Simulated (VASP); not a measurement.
# Au (Im-3m) in VASP: a series of runs

Au is run at these levels: PBE; tasks: relaxation of cell and atoms, single point.

All numbers are computed with VASP 6.6.1; they aren't measurements. Logs are shortened: lines on timing, memory, paths and dates and some standing lists are left out, and cuts for length are marked.

## (1) The cell of the first run

It takes space group Im-3m (No. 229, cubic). Conventional cell: a = 3.240 Å, b = 3.240 Å, c = 3.240 Å, α = 90.00°, β = 90.00°, γ = 90.00°. Within 3.7 Å of Au (site symmetry m-3m) lie 14 Au at 2.81 to 3.24 Å.

This isn't the form of Au at room conditions, which is fcc.

## (2) Relaxation of cell and atoms, PBE

Input file INCAR:

```
ALGO = Normal ; EDIFF = 1E-7
EDIFFG = -0.05 ; ENCUT = 500
GGA = PE ; GGA_COMPAT = F
IBRION = 2 ; ISIF = 3
ISMEAR = 0 ; LASPH = T
LCHARG = F ; LREAL = F
LWAVE = F ; NELM = 120
NELMIN = 4 ; NSW = 100
PREC = Accurate ; SIGMA = 0.1
```

Input file KPOINTS:

```
k-points
0
Gamma
  8 8 8
```

Input file POSCAR:

```
Au
1.0
   -1.6198059006      1.6198059006      1.6198059006
    1.6198059006     -1.6198059006      1.6198059006
    1.6198059006      1.6198059006     -1.6198059006
Au
1
Direct
    0.0000000000      0.0000000000      0.0000000000
```

Potentials or basis: VASP PAW PBE potentials, release 64 (Au).

Launch:

```
$ cat potpaw_PBE.64/Au/POTCAR > POTCAR
$ mpirun -np 1 vasp_std > vasp.out
```

OUTCAR:

```text
EDIFF = 1E-7
   EDIFFG = -0.05
   ENCUT = 500
   GGA = PE
   IBRION = 2
   ISIF = 3
   ISMEAR = 0
   LASPH = T
   LREAL = F
   NELM = 120
   NELMIN = 4
   NSW = 100
   PREC = Accurate

 ion  position               nearest neighbor table
   1  0.000  0.000  0.000-

  LATTYP: Found a body centered cubic cell.
 ALAT       =     3.2396118012

  Lattice vectors:

 A1 = (  -1.6198059006,   1.6198059006,   1.6198059006)
 A2 = (   1.6198059006,  -1.6198059006,   1.6198059006)
 A3 = (   1.6198059006,   1.6198059006,  -1.6198059006)

Analysis of symmetry for initial positions (statically):
=====================================================================
 Subroutine PRICEL returns:
 Original cell was already a primitive cell.

 Routine SETGRP: Setting up the symmetry group for a
 body centered cubic supercell.

 Subroutine GETGRP returns: Found 48 space group operations
 (whereof 48 operations were pure point group operations)
 out of a pool of 48 trial point group operations.

The static configuration has the point symmetry O_h .

Analysis of symmetry for dynamics (positions and initial velocities):
=====================================================================
 Subroutine PRICEL returns:
 Original cell was already a primitive cell.

 Routine SETGRP: Setting up the symmetry group for a
 body centered cubic supercell.

 Subroutine GETGRP returns: Found 48 space group operations
 (whereof 48 operations were pure point group operations)
 out of a pool of 48 trial point group operations.

The dynamic configuration has the point symmetry O_h .

 Subroutine INISYM returns: Found 48 space group operations
 (whereof 48 operations are pure point group operations),
 and found     1 'primitive' translations

----------------------------------------------------------------------------------------

                                     Primitive cell

  volume of cell :      17.0000

  direct lattice vectors                    reciprocal lattice vectors
    -1.619805901  1.619805901  1.619805901     0.000000000  0.308678960  0.308678960
     1.619805901 -1.619805901  1.619805901     0.308678960  0.000000000  0.308678960
     1.619805901  1.619805901 -1.619805901     0.308678960  0.308678960  0.000000000

  length of vectors
     2.805586118  2.805586118  2.805586118     0.436537971  0.436537971  0.436537971

  position of ions in fractional coordinates (direct lattice)
     0.000000000  0.000000000  0.000000000

  ion indices of the primitive-cell ions
   primitive index   ion index
                 1           1

----------------------------------------------------------------------------------------

 KPOINTS: k-points

Automatic generation of k-mesh.
 Grid dimensions read from file:
 generate k-points for:    8    8    8

 Generating k-lattice:

  Cartesian coordinates                     Fractional coordinates (reciprocal lattice)
     0.000000000  0.038584870  0.038584870     0.125000000  0.000000000  0.000000000
     0.038584870  0.000000000  0.038584870     0.000000000  0.125000000  0.000000000
     0.038584870  0.038584870  0.000000000     0.000000000  0.000000000  0.125000000

  Length of vectors
     0.054567246  0.054567246  0.054567246

  Shift w.r.t. Gamma in fractional coordinates (k-lattice)
     0.000000000  0.000000000  0.000000000

 Subroutine IBZKPT returns following result:
 ===========================================

 Found     29 irreducible k-points:

 Following reciprocal coordinates:
            Coordinates               Weight
  0.000000  0.000000  0.000000      1.000000
  0.125000  0.000000  0.000000     12.000000
  0.250000  0.000000  0.000000     12.000000
  0.375000  0.000000  0.000000     12.000000
  0.500000  0.000000  0.000000      6.000000
  0.125000  0.125000  0.000000     24.000000
[... 16 lines left out ...]
 -0.250000  0.250000  0.250000      6.000000
 -0.375000  0.375000  0.250000     24.000000
 [... further k-points ...]
   k-points           NKPTS =     29   k-points in BZ     NKDIM =     29   number of bands    NBANDS=      9
   number of dos      NEDOS =    301   number of ions     NIONS =      1
   total plane-waves  NPLWV =   8000
   dimension x,y,z NGX =    20 NGY =   20 NGZ =   20
   dimension x,y,z NGXF=    40 NGYF=   40 NGZF=   40
   ions per type =               1
   NGX,Y,Z   is equivalent  to a cutoff of  11.85, 11.85, 11.85 a.u.
   NGXF,Y,Z  is equivalent  to a cutoff of  23.70, 23.70, 23.70 a.u.
 SYSTEM =  unknown system
   PREC   = accura    normal or accurate (medium, high low for compatibility)
   ISTART =      0    job   : 0-new  1-cont  2-samecut
   ICHARG =      2    charge: 1-file 2-atom 10-const
   ISPIN  =      1    spin polarized calculation?
   LNONCOLLINEAR =      F non collinear calculations
   LSORBIT =      F    spin-orbit coupling
   LASPH  =      T    aspherical Exc in radial PAW
   ENCUT  =  500.0 eV  36.75 Ry    6.06 a.u.   5.12  5.12  5.12*2*pi/ulx,y,z
   NELM   =    120;   NELMIN=  4; NELMDL= -5     # of ELM steps
   EDIFF  = 0.1E-06   stopping-criterion for ELM
   LREAL  =      F    real-space projection
   EDIFFG = -.5E-01   stopping-criterion for IOM
   NSW    =    100    number of steps for IOM
   IBRION =      2    ionic relax: 0-MD 1-quasi-New 2-CG
   NFREE  =      1    steps in history (QN), initial steepest desc. (CG)
   ISIF   =      3    stress and relaxation
   ISYM   =      2    0-nonsym 1-usesym 2-fastsym
   POTIM  = 0.5000    time-step for ionic-motion
   TEBEG  =    0.0;   TEEND  =   0.0 temperature during run
   PSTRESS=    0.0 pullay stress
   NELECT =      11.0000    total number of electrons
   NUPDOWN=      -1.0000    fix difference up-down
   EMIN   =  10.00;   EMAX   =-10.00  energy-range for DOS
   EFERMI =   0.00;   METHOD = LEGACY
   ISMEAR =     0;   SIGMA  =   0.10  broadening in eV -4-tet -1-fermi 0-gaus
   EFERMI_NEDOS =   21; number of points for ismear=-14 and -15
   IALGO  =     38    algorithm
   IMIX   =      4    mixing-type and parameters
     AMIX     =   0.40;   BMIX     =  1.00
     AMIX_MAG =   1.60;   BMIX_MAG =  1.00
  volume/ion in A,a.u.               =      17.00       114.72
  Fermi-wavevector in a.u.,A,eV,Ry     =   1.415977  2.675808 27.279543  2.004990
  Thomas-Fermi vector in A             =   2.537359
   LORBIT       =      0    0 simple, 1 ext, 2 COOP (PROOUT), +10 PAW based schemes
   GGA     = PE    functional components
   LHFCALC =     F    Hartree Fock is set to
   AEXX    =    0.0000 exact exchange contribution
   IVDW    =     0    specifies the selected vdW correction
   LEPSILON=     F    determine dielectric tensor
   LRPA    =     F    only Hartree local field effects (RPA)
 conjugate gradient relaxation of ions
 non-spin polarized calculation
 Gauss-broadening in eV      SIGMA  =   0.10
  energy-cutoff  :      500.00
  volume of cell :       17.00
 maximum number of plane-waves:       456
   NGX = 11   NGY = 11   NGZ = 11

--------------------------------------- Ionic step        1  -------------------------------------------

 number of electron      11.0000003 magnetization

 Free energy of the ion-electron system (eV)
  ---------------------------------------------------
  ext. energy  EPLUGINS =         0.00000000
  ---------------------------------------------------
  free energy    TOTEN  =        -3.13570059 eV

  energy without entropy =       -3.12856720  energy(sigma->0) =       -3.13213390

------------------------ aborting loop because EDIFF is reached ----------------------------------------

  FORCE on cell =-STRESS in cart. coord.  units (eV):
  Direction    XX          YY          ZZ          XY          YZ          ZX
  --------------------------------------------------------------------------------------
  -------------------------------------------------------------------------------------
  Total        0.9552713      0.9552713      0.9552713     -0.0000000      0.0000000     -0.0000000
  in kB       90.0302352     90.0302352     90.0302352     -0.0000000      0.0000000     -0.0000000
  external PRESSURE =      90.0302352 kB  Pullay stress =       0.0000000 kB
[... 55 lines left out ...]
  energy  without entropy=       -3.1139233753  energy(sigma->0) =       -3.11646411

--------------------------------------- Ionic step        3  -------------------------------------------

 number of electron      10.9999995 magnetization

 Free energy of the ion-electron system (eV)
  ---------------------------------------------------
  ext. energy  EPLUGINS =         0.00000000
  ---------------------------------------------------
  free energy    TOTEN  =        -3.16153561 eV

  energy without entropy =       -3.15437462  energy(sigma->0) =       -3.15795512

 E-fermi :   8.7794     XC(G=0): -12.3954

 val. band max:        8.4520254743   @ k =  -0.3750   0.3750   0.2500
 cond. band min:       8.7850217509   @ k =   0.2500   0.1250   0.1250
 fundamental gap:      0.3329962767
 Fermi energy:         8.7794273935

 k-point     1 :       0.0000    0.0000    0.0000
  band No.  band energies     occupation
      1      -0.6931      2.00000
      2       3.9896      2.00000
      3       3.9896      2.00000
      4       3.9896      2.00000
      5       5.7601      2.00000
      6       5.7601      2.00000
      7      25.0957      0.00000
      8      25.0957      0.00000
      9      25.0957      0.00000
[... 265 lines left out ...]
 k-point    24 :      -0.3750    0.3750    0.2500
  band No.  band energies     occupation
      1       2.9549      2.00000
      2       3.3607      2.00000
      3       4.5957      2.00000
      4       5.0804      2.00000
      5       6.3373      2.00000
      6       8.4520      2.00000
      7      16.6910      0.00000
      8      19.5343      0.00000
      9      21.7934      0.00000

 [... further k-points ...]

------------------------ aborting loop because EDIFF is reached ----------------------------------------

  FORCE on cell =-STRESS in cart. coord.  units (eV):
  Direction    XX          YY          ZZ          XY          YZ          ZX
  --------------------------------------------------------------------------------------
  -------------------------------------------------------------------------------------
  Total       -0.0155947     -0.0155947     -0.0155947     -0.0000000     -0.0000000      0.0000000
  in kB       -1.3878440     -1.3878440     -1.3878440     -0.0000000     -0.0000000      0.0000000
  external PRESSURE =      -1.3878440 kB  Pullay stress =       0.0000000 kB
[... 16 lines left out ...]
  FREE ENERGIE OF THE ION-ELECTRON SYSTEM (eV)
  ---------------------------------------------------
  free  energy   TOTEN  =        -3.1615356092 eV

  energy  without entropy=       -3.1543746224  energy(sigma->0) =       -3.15795512

 reached required accuracy - stopping structural energy minimisation
```

Run time: 15 s. Hardware: 1 thread of Intel Xeon 8481C, shared host; peak memory 0.13 GiB.

What came out:

- Free energy: -3.1615 eV
- Relaxed volume: 18.00 Å³/atom
- Relaxed cell: a = 2.860 Å, b = 2.860 Å, c = 2.860 Å, α = 109.47°, β = 109.47°, γ = 109.47°
- Space group after relaxing (to 0.1 Å): Im-3m (No. 229)
- Energy gained by relaxing: 25.8 meV/atom
- Ionic steps: 3
- Pressure after relaxing: -0.1 GPa
- Band gap on the k mesh: zero (an odd number of electrons rules out a gap without spin polarisation)

The path:
| step | energy change (eV) | largest force (eV/Å) | pressure (GPa) | volume (Å³) |
| --- | --- | --- | --- | --- |
| 1 | 0.0000 | 0.0000 | 9.00 | 17.00 |
| 2 | 0.0167 | 0.0000 | -8.42 | 19.46 |
| 3 | -0.0258 | 0.0000 | -0.14 | 18.00 |

Final structure:
```
Au
1.0
    -1.65106    1.65106    1.65106
     1.65106   -1.65106    1.65106
     1.65106    1.65106   -1.65106
Au
1
Direct
  0.00000 0.00000 0.00000
```

Caveat: spin-orbit coupling is left out, which moves the levels of the heavy elements.

## (3) Relaxation of cell and atoms, PBE

This run uses another cell than the first one, of 18.01 Å³/atom.

Input file INCAR:

```
SYSTEM = Au
PREC = Accurate ; ENCUT = 500
EDIFF = 1E-7 ; ISMEAR = 0
SIGMA = 0.1 ; LREAL = .False.
LASPH = .True. ; NELM = 120
ALGO = Normal ; ISIF = 3
LWAVE = .False. ; LCHARG = .False.
GGA = PE ; IBRION = 2
NSW = 100 ; EDIFFG = -0.002
GGA_COMPAT = .False. ; NELMIN = 4
```

Input file KPOINTS:

```
regular mesh
0
Gamma
  18 18 18
  0 0 0
```

Input file POSCAR:

```
Au
1.0
   -1.6514105035      1.6514105035      1.6514105035
    1.6514105035     -1.6514105035      1.6514105035
    1.6514105035      1.6514105035     -1.6514105035
Au
1
Direct
    0.0000000000      0.0000000000      0.0000000000
```

Potentials or basis: VASP PAW PBE potentials, release 64 (Au).

Launch:

```
$ cat potpaw_PBE.64/Au/POTCAR > POTCAR
$ mpirun -np 1 vasp_std > vasp.out
```

It took 42 s on 1 thread of Intel Xeon 8481C, shared host; peak memory 0.17 GiB.

Results (log left out):

```
Free energy                           : -3.2014 eV
Relaxed volume                        : 17.96 Å³/atom
Relaxed cell                          : a = 2.857 Å, b = 2.857 Å, c = 2.857 Å, α = 109.47°, β = 109.47°, γ = 109.47°
Space group after relaxing (to 0.1 Å) : Im-3m (No. 229)
Energy gained by relaxing             : 0.1 meV/atom
Ionic steps                           : 3
Pressure after relaxing               : 0.0 GPa
Band gap on the k mesh                : zero (an odd number of electrons rules out a gap without spin polarisation)
```

Final structure:
```
CELL_PARAMETERS angstrom
-1.64974 1.64974 1.64974
1.64974 -1.64974 1.64974
1.64974 1.64974 -1.64974
ATOMIC_POSITIONS crystal
Au 0.00000 0.00000 0.00000
```

Levels at points of the mesh, in eV from the Fermi level:
| k point | band 2 | band 3 | band 4 | band 5 | band 6 | band 7 | band 8 | band 9 |
| --- | --- | --- | --- | --- | --- | --- | --- | --- |
| (0.00, 0.00, 0.00) | -4.66 | -4.66 | -4.66 | -2.88 | -2.88 | 16.45 | 16.45 | 16.45 |
| (0.50, 0.00, 0.00) | -5.66 | -3.02 | -2.70 | -1.47 | -0.46 | 3.21 | 12.30 | 13.50 |
| (0.50, 0.50, 0.50) | -6.44 | -1.82 | -1.82 | -1.82 | 6.20 | 6.20 | 6.20 | 9.06 |

Caveat: spin-orbit coupling is left out, which moves the levels of the heavy elements.

## (4) Single point, PBE

This run uses another cell than the first one, of 17.99 Å³/atom.

Input file INCAR:

```
SYSTEM = Au
PREC = Accurate ; ENCUT = 500
EDIFF = 1E-6 ; ISMEAR = 0
SIGMA = 0.1 ; LREAL = .False.
LASPH = .True. ; NELM = 120
ALGO = Normal ; ISIF = 2
LWAVE = .False. ; LCHARG = .True.
GGA = PE ; LELF = .True.
LVHAR = .True. ; NBANDS = 12
GGA_COMPAT = .False.
```

KPOINTS is that of step 3.

Input file POSCAR:

```
Au
1.0
   -1.6506671405      1.6506671405      1.6506671405
    1.6506671405     -1.6506671405      1.6506671405
    1.6506671405      1.6506671405     -1.6506671405
Au
1
Direct
    0.0000000000      0.0000000000      0.0000000000
```

Launch:

```
$ cat potpaw_PBE.64/Au/POTCAR > POTCAR
$ mpirun -np 1 vasp_std > vasp.out
```

Run time: 22 s. Hardware: 1 thread of Intel Xeon 8481C, shared host; peak memory 0.17 GiB.

It converged, with:

```
Free energy            : -3.2013 eV
Pressure               : -0.2 GPa
Band gap on the k mesh : zero (an odd number of electrons rules out a gap without spin polarisation)
```

Levels at points of the mesh, in eV from the Fermi level:
```csv
k point,band 3,band 4,band 5,band 6,band 7,band 8,band 9,band 10
"(0.00, 0.00, 0.00)",-4.65,-4.65,-2.88,-2.88,16.45,16.45,16.45,23.31
"(0.50, 0.00, 0.00)",-3.01,-2.70,-1.47,-0.46,3.20,12.29,13.49,21.01
"(0.50, 0.50, 0.50)",-1.82,-1.82,-1.82,6.20,6.20,6.20,9.04,15.38
```

Caveat: spin-orbit coupling is left out, which moves the levels of the heavy elements.

## (5) Summary

```tsv
task	cell	k mesh	gap on the mesh (eV)	pressure (GPa)	relaxed volume (Å³/atom)
relaxation of cell and atoms	relaxed from a = 2.806 Å, angles 109.5°, 1 atom	8 × 8 × 8	none	-0.1	18.00
relaxation of cell and atoms	relaxed from a = 2.860 Å, angles 109.5°, 1 atom	18 × 18 × 18	none	0.0	17.96
single point	a = 2.859 Å, angles 109.5°, 1 atom	18 × 18 × 18	none	-0.2	-
```

Alike in all rows: level PBE; potentials or basis VASP PAW PBE potentials, release 64 (Au); no spin polarisation; cutoff (eV) 500; smearing gaussian 0.1 eV.

Caveats: spin-orbit coupling is left out, which moves the levels of the heavy elements.

Absolute energies hang on the potentials; compare differences alone.

The gap in the log of VASP goes by the Fermi energy; the results here count the filled bands.